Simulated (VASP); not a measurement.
# Al in VASP: single point with LDA

Aim: the single point of Al with LDA.

Everything below comes from runs of VASP 6.6.1. Logs are shortened: lines on timing, memory, paths and dates and some standing lists are left out, and cuts for length are marked.

### Step 1. The cell of the first run

The cell holds a slab with vacuum, 13 atoms: a = 5.634 Å, b = 5.634 Å, c = 20.032 Å, α = 90.00°, β = 90.00°, γ = 120.00°.

### Step 2. Single point, LDA

The input, INCAR:

```
SYSTEM = Al
PREC = Accurate ; ENCUT = 520
EDIFF = 1E-6 ; ISMEAR = 0
SIGMA = 0.1 ; LREAL = .FALSE.
LASPH = .TRUE. ; NELM = 60
ALGO = Normal ; ISIF = 2
LWAVE = .FALSE. ; LCHARG = .TRUE.
LDIPOL = .TRUE. ; IDIPOL = 3
DIPOL = 0.5 0.5 0.330 ; GGA = CA
LELF = .TRUE. ; LVHAR = .TRUE.
LVACPOTAV = .TRUE. ; NBANDS = 32
```

The input, KPOINTS:

```
regular mesh
0
G
  6 6 1
  0 0 0
```

The input, POSCAR:

```
Al
1.0
    5.6336864727      0.0000000000      0.0000000000
   -2.8168432363      4.8789156023      0.0000000000
    0.0000000000      0.0000000000     20.0321727095
Al
13
Direct
    0.3333333333      0.1666666667      0.1996787896
    0.3333333333      0.6666666667      0.1996787896
    0.8333333333      0.1666666667      0.1996787896
    0.8333333333      0.6666666667      0.1996787896
    0.1666666667      0.3333333333      0.3128097176
    0.1666666667      0.8333333333      0.3128097176
    0.6666666667      0.3333333333      0.3128097176
    0.6666666667      0.8333333333      0.3128097176
    0.0000000000      0.0000000000      0.4259234799
    0.0000000000      0.5000000000      0.4259234799
    0.5000000000      0.0000000000      0.4259234799
    0.5000000000      0.5000000000      0.4259234799
    0.0000000000      0.1666666667      0.5411104760
```

Potentials or basis: VASP PAW LDA potentials, release 64 (Al).

Launch:

```console
> cat potpaw_LDA.64/Al/POTCAR > POTCAR
> mpirun -np 1 vasp_std > vasp.out
```

OUTCAR:

```text
SYSTEM = Al
   PREC = Accurate
   ENCUT = 520
   EDIFF = 1E-6
   ISMEAR = 0
   LREAL = .FALSE.
   LASPH = .TRUE.
   NELM = 60
   ISIF = 2
   GGA = CA

 ion  position               nearest neighbor table
   1  0.333  0.167  0.200-   5 2.79   6 2.79   7 2.79   2 2.82   2 2.82   3 2.82   3 2.82   4 2.82
                             4 2.82
   2  0.333  0.667  0.200-   6 2.79   5 2.79   8 2.79   1 2.82   1 2.82   4 2.82   4 2.82   3 2.82
                             3 2.82
   3  0.833  0.167  0.200-   7 2.79   8 2.79   5 2.79   4 2.82   4 2.82   1 2.82   1 2.82   2 2.82
                             2 2.82
   4  0.833  0.667  0.200-   8 2.79   7 2.79   6 2.79   3 2.82   3 2.82   2 2.82   2 2.82   1 2.82
                             1 2.82
   5  0.167  0.333  0.313-   9 2.79  12 2.79  10 2.79   1 2.79   2 2.79   3 2.79   6 2.82   6 2.82
                             7 2.82   7 2.82   8 2.82   8 2.82
   6  0.167  0.833  0.313-  10 2.79  11 2.79   9 2.79   2 2.79   1 2.79   4 2.79   5 2.82   5 2.82
                             8 2.82   8 2.82   7 2.82   7 2.82
   7  0.667  0.333  0.313-  11 2.79  10 2.79  12 2.79   3 2.79   4 2.79   1 2.79   8 2.82   8 2.82
                             5 2.82   5 2.82   6 2.82   6 2.82
   8  0.667  0.833  0.313-  12 2.79   9 2.79  11 2.79   4 2.79   3 2.79   2 2.79   7 2.82   7 2.82
                             6 2.82   6 2.82   5 2.82   5 2.82
   9  0.000  0.000  0.426-  13 2.49   5 2.79   8 2.79   6 2.79  10 2.82  10 2.82  11 2.82  11 2.82
                            12 2.82  12 2.82
  10  0.000  0.500  0.426-   6 2.79   7 2.79   5 2.79   9 2.82   9 2.82  12 2.82  12 2.82  11 2.82
                            11 2.82  13 2.98
  11  0.500  0.000  0.426-   7 2.79   6 2.79   8 2.79  12 2.82  12 2.82   9 2.82   9 2.82  10 2.82
                            10 2.82
  12  0.500  0.500  0.426-   8 2.79   5 2.79   7 2.79  11 2.82  11 2.82  10 2.82  10 2.82   9 2.82
                             9 2.82
  13  0.000  0.167  0.541-   9 2.49  10 2.98

  LATTYP: Found a hexagonal cell.
 ALAT       =     5.6336864727
 C/A-ratio  =     3.5557840868

  Lattice vectors:

 A1 = (   5.6336864727,   0.0000000000,   0.0000000000)
 A2 = (  -2.8168432363,   4.8789156023,   0.0000000000)
 A3 = (   0.0000000000,   0.0000000000,  20.0321727095)

Analysis of symmetry for initial positions (statically):
=====================================================================
 Subroutine PRICEL returns:
 Original cell was already a primitive cell.

 Routine SETGRP: Setting up the symmetry group for a
 hexagonal supercell.

 Subroutine GETGRP returns: Found  1 space group operations
 (whereof  1 operations were pure point group operations)
 out of a pool of 24 trial point group operations.

The static configuration has the point symmetry C_1 .

Analysis of symmetry for dynamics (positions and initial velocities):
=====================================================================
 Subroutine PRICEL returns:
 Original cell was already a primitive cell.

 Routine SETGRP: Setting up the symmetry group for a
 hexagonal supercell.

 Subroutine GETGRP returns: Found  1 space group operations
 (whereof  1 operations were pure point group operations)
 out of a pool of 24 trial point group operations.

The dynamic configuration has the point symmetry C_1 .

 Subroutine INISYM returns: Found  1 space group operations
 (whereof  1 operations are pure point group operations),
 and found     1 'primitive' translations

----------------------------------------------------------------------------------------

                                     Primitive cell

  volume of cell :     550.6099

  direct lattice vectors                    reciprocal lattice vectors
     5.633686473  0.000000000  0.000000000     0.177503666  0.102481789  0.000000000
    -2.816843236  4.878915602  0.000000000     0.000000000  0.204963578  0.000000000
     0.000000000  0.000000000 20.032172709     0.000000000  0.000000000  0.049919697

  length of vectors
     5.633686473  5.633686473 20.032172709     0.204963578  0.204963578  0.049919697

  position of ions in fractional coordinates (direct lattice)
     0.333333333  0.166666667  0.199678790
     0.333333333  0.666666667  0.199678790
     0.833333333  0.166666667  0.199678790
     0.833333333  0.666666667  0.199678790
     0.166666667  0.333333333  0.312809718
     0.166666667  0.833333333  0.312809718
     0.666666667  0.333333333  0.312809718
[... 42 lines left out ...]
     0.000000000  0.000000000  0.000000000

 Subroutine IBZKPT returns following result:
 ===========================================

 Found     20 irreducible k-points:

 Following reciprocal coordinates:
            Coordinates               Weight
  0.000000  0.000000  0.000000      1.000000
  0.166667 -0.000000  0.000000      2.000000
  0.000000  0.166667  0.000000      2.000000
 -0.166667  0.166667  0.000000      2.000000
  0.333333 -0.000000  0.000000      2.000000
  0.000000  0.333333  0.000000      2.000000
[... 12 lines left out ...]
  0.500000 -0.166667  0.000000      2.000000
  0.333333  0.333333  0.000000      2.000000
   k-points           NKPTS =     20   k-points in BZ     NKDIM =     20   number of bands    NBANDS=     32
   number of dos      NEDOS =    301   number of ions     NIONS =     13
   total plane-waves  NPLWV = 264600
   dimension x,y,z NGX =    42 NGY =   42 NGZ =  150
   dimension x,y,z NGXF=    84 NGYF=   84 NGZF=  300
   ions per type =              13
   NGX,Y,Z   is equivalent  to a cutoff of  12.39, 12.39, 12.45 a.u.
   NGXF,Y,Z  is equivalent  to a cutoff of  24.79, 24.79, 24.90 a.u.
 SYSTEM =  Al
   PREC   = accura    normal or accurate (medium, high low for compatibility)
   ISTART =      0    job   : 0-new  1-cont  2-samecut
   ICHARG =      2    charge: 1-file 2-atom 10-const
   ISPIN  =      1    spin polarized calculation?
   LNONCOLLINEAR =      F non collinear calculations
   LSORBIT =      F    spin-orbit coupling
   LASPH  =      T    aspherical Exc in radial PAW
   ENCUT  =  520.0 eV  38.22 Ry    6.18 a.u.  10.47 10.47 37.25*2*pi/ulx,y,z
   NELM   =     60;   NELMIN=  2; NELMDL= -5     # of ELM steps
   EDIFF  = 0.1E-05   stopping-criterion for ELM
   LREAL  =      F    real-space projection
   EDIFFG = 0.1E-04   stopping-criterion for IOM
   NSW    =      0    number of steps for IOM
   IBRION =     -1    ionic relax: 0-MD 1-quasi-New 2-CG
   NFREE  =      0    steps in history (QN), initial steepest desc. (CG)
   ISIF   =      2    stress and relaxation
   ISYM   =      2    0-nonsym 1-usesym 2-fastsym
   POTIM  = 0.5000    time-step for ionic-motion
   TEBEG  =    0.0;   TEEND  =   0.0 temperature during run
   PSTRESS=    0.0 pullay stress
   NELECT =      39.0000    total number of electrons
   NUPDOWN=      -1.0000    fix difference up-down
   EMIN   =  10.00;   EMAX   =-10.00  energy-range for DOS
   EFERMI =   0.00;   METHOD = LEGACY
   ISMEAR =     0;   SIGMA  =   0.10  broadening in eV -4-tet -1-fermi 0-gaus
   EFERMI_NEDOS =   21; number of points for ismear=-14 and -15
   IALGO  =     38    algorithm
   IMIX   =      4    mixing-type and parameters
     AMIX     =   0.40;   BMIX     =  1.00
     AMIX_MAG =   1.60;   BMIX_MAG =  1.00
  volume/ion in A,a.u.               =      42.35       285.82
  Fermi-wavevector in a.u.,A,eV,Ry     =   0.677353  1.280011  6.242448  0.458807
  Thomas-Fermi vector in A             =   1.754936
   LORBIT       =      0    0 simple, 1 ext, 2 COOP (PROOUT), +10 PAW based schemes
   GGA     = CA    functional components
   LHFCALC =     F    Hartree Fock is set to
   AEXX    =    0.0000 exact exchange contribution
   IVDW    =     0    specifies the selected vdW correction
   LEPSILON=     F    determine dielectric tensor
   LRPA    =     F    only Hartree local field effects (RPA)
 non-spin polarized calculation
 Gauss-broadening in eV      SIGMA  =   0.10
  energy-cutoff  :      520.00
  volume of cell :      550.61
 maximum number of plane-waves:     14919
 NGX is ok and might be reduce to    42

 dipolmoment           0.000000      0.000000     -0.000783 electrons x Angstroem

 number of electron      39.0000001 magnetization

 dipolmoment           0.000000      0.000000      0.026618 electrons x Angstroem

 Free energy of the ion-electron system (eV)
  ---------------------------------------------------
  ext. energy  EPLUGINS =         0.00000000
  ---------------------------------------------------
  free energy    TOTEN  =       -50.03142120 eV

  energy without entropy =      -50.01568097  energy(sigma->0) =      -50.02355109

 E-fermi :   0.4667     XC(G=0):  -5.0664

 val. band max:        0.3818764834   @ k =   0.5000   0.3333   0.0000
 cond. band min:       0.4830904470   @ k =  -0.3333   0.1667   0.0000
 fundamental gap:      0.1012139636
 Fermi energy:         0.4667241617

 k-point     1 :       0.0000    0.0000    0.0000
  band No.  band energies     occupation
      1     -10.3425      2.00000
      2      -8.6543      2.00000
      3      -6.1766      2.00000
      4      -4.4229      2.00000
      5      -4.3313      2.00000
      6      -4.3255      2.00000
[... 669 lines left out ...]
     30       3.5502      0.00000
     31       3.8080      0.00000
 [bands above 31 left out]

------------------------ aborting loop because EDIFF is reached ----------------------------------------

  FORCE on cell =-STRESS in cart. coord.  units (eV):
  Direction    XX          YY          ZZ          XY          YZ          ZX
  --------------------------------------------------------------------------------------
  -------------------------------------------------------------------------------------
  Total       -3.1569295     -3.0129070      1.1823630     -0.1203288      1.3066929     -0.6859711
  in kB       -9.1861055     -8.7670257      3.4404669     -0.3501356      3.8022450     -1.9960543
  external PRESSURE =      -4.8375548 kB  Pullay stress =       0.0000000 kB

 VOLUME and BASIS-vectors are now :
 -----------------------------------------------------------------------------
  energy-cutoff  :      520.00
  volume of cell :      550.61
      direct lattice vectors                 reciprocal lattice vectors
     5.633686473  0.000000000  0.000000000     0.177503666  0.102481789  0.000000000
    -2.816843236  4.878915602  0.000000000     0.000000000  0.204963578  0.000000000
     0.000000000  0.000000000 20.032172709     0.000000000  0.000000000  0.049919697

 POSITION                                       TOTAL-FORCE (eV/Angst)
 -----------------------------------------------------------------------------------
      1.40842      0.81315      4.00000        -0.024123      0.005461     -0.084216
     -0.00000      3.25261      4.00000         0.007830     -0.019928     -0.040588
      4.22526      0.81315      4.00000         0.048237      0.004523     -0.108461
      2.81684      3.25261      4.00000        -0.001290      0.005267     -0.107639
      0.00000      1.62631      6.26626         0.005450     -0.024531     -0.040400
     -1.40842      4.06576      6.26626        -0.022701      0.019291      0.109195
      2.81684      1.62631      6.26626        -0.006698     -0.052903      0.060210
      1.40842      4.06576      6.26626        -0.009597      0.011713      0.028316
      0.00000      0.00000      8.53217         0.207917     -0.429895     -0.775271
     -1.40842      2.43946      8.53217         0.011530     -0.060321      0.343926
      2.81684      0.00000      8.53217         0.139355      0.063827      0.293833
      1.40842      2.43946      8.53217        -0.085549     -0.033839      0.319843
     -0.46947      0.81315     10.83962        -0.270360      0.511335      0.001250
 -----------------------------------------------------------------------------------
    total drift:                               -0.000025     -0.000018      0.000108

  FREE ENERGIE OF THE ION-ELECTRON SYSTEM (eV)
  ---------------------------------------------------
  free  energy   TOTEN  =       -50.0314212032 eV

  energy  without entropy=      -50.0156809726  energy(sigma->0) =      -50.02355109

 vacuum level on the upper side and lower side of the slab         4.799         4.625
```

Wall time 13 min (1 thread of Intel Xeon Platinum 8259CL at 2.50GHz (Skylake/Cascade Lake), shared host); peak memory 0.55 GiB.

What came out:

```yaml
Free_energy: -50.0314 eV
Largest_force: 0.911 eV/Å
Band_gap_on_the_k_mesh: zero (an odd number of electrons rules out a gap without spin polarisation)
```

Forces on the atoms (eV/Å):
```
Al  -0.024  0.005 -0.084
Al   0.008 -0.020 -0.041
Al   0.048  0.005 -0.108
Al  -0.001  0.005 -0.108
Al   0.005 -0.025 -0.040
Al  -0.023  0.019  0.109
Al  -0.007 -0.053  0.060
Al  -0.010  0.012  0.028
Al   0.208 -0.430 -0.775
Al   0.012 -0.060  0.344
Al   0.139  0.064  0.294
Al  -0.086 -0.034  0.320
Al  -0.270  0.511  0.001
```

Levels at points of the mesh, in eV from the Fermi level:
| k point | band 16 | band 17 | band 18 | band 19 | band 20 | band 21 | band 22 | band 23 |
| --- | --- | --- | --- | --- | --- | --- | --- | --- |
| (0.00, 0.00, 0.00) | -2.75 | -2.06 | -0.82 | -0.62 | -0.50 | -0.32 | -0.16 | -0.12 |
| (0.50, 0.00, 0.00) | -0.52 | -0.49 | -0.30 | -0.19 | 0.43 | 0.77 | 0.96 | 1.10 |
| (0.00, 0.50, 0.00) | -0.53 | -0.49 | -0.29 | -0.18 | 0.52 | 0.76 | 0.83 | 1.04 |
| (0.50, 0.50, 0.00) | -0.51 | -0.50 | -0.30 | -0.17 | 0.51 | 0.78 | 0.80 | 1.00 |

The gap in the log of VASP goes by the Fermi energy; the results here count the filled bands.